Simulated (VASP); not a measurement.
CCl: single point with PBE

Crystal: CCl.

```
Cl C
1.0
     3.83455    0.00545    0.07780
     0.00545    3.67224   -0.04844
     0.07780   -0.04844    3.80852
Cl C
1 1
Direct
  0.06225 0.03025 0.89169
  0.43017 0.56772 0.46874
```

- Program: VASP 6.6.1
- Task: single point
- Functional: PBE
- Potentials or basis: VASP PAW PBE potentials, release 64 (Cl, C)
- Cutoff: 600 eV
- k mesh: 5 × 5 × 5, shifted
- Occupations: methfessel-paxton, width 0.0383 eV
- Spin: no spin polarisation

The pressure is -9.1 GPa, the largest force is 1.610 eV/Å and the band gap on the k mesh is zero (an odd number of electrons rules out a gap without spin polarisation).

Forces on the atoms (eV/Å):
```
Cl   1.221 -0.440 -0.952
C   -1.221  0.440  0.952
```

Stress tensor (GPa, compression positive):
```
 -7.69   1.36   3.55
  1.36 -10.16  -1.71
  3.55  -1.71  -9.48
```

Levels at points of the mesh, in eV from the Fermi level:
```csv
k point,band 3,band 4,band 5,band 6,band 7,band 8
"(0.00, 0.50, 0.50)",-3.48,-3.46,-1.56,0.27,0.66,0.91
```

Wall time 20 s on 1 thread of Intel Xeon 8481C, on a shared host, peak memory 0.19 GiB.

Caveat: the cell stands under tension; an odd number of electrons without spin polarisation forces a metal; a magnetic or distorted state may lie lower.
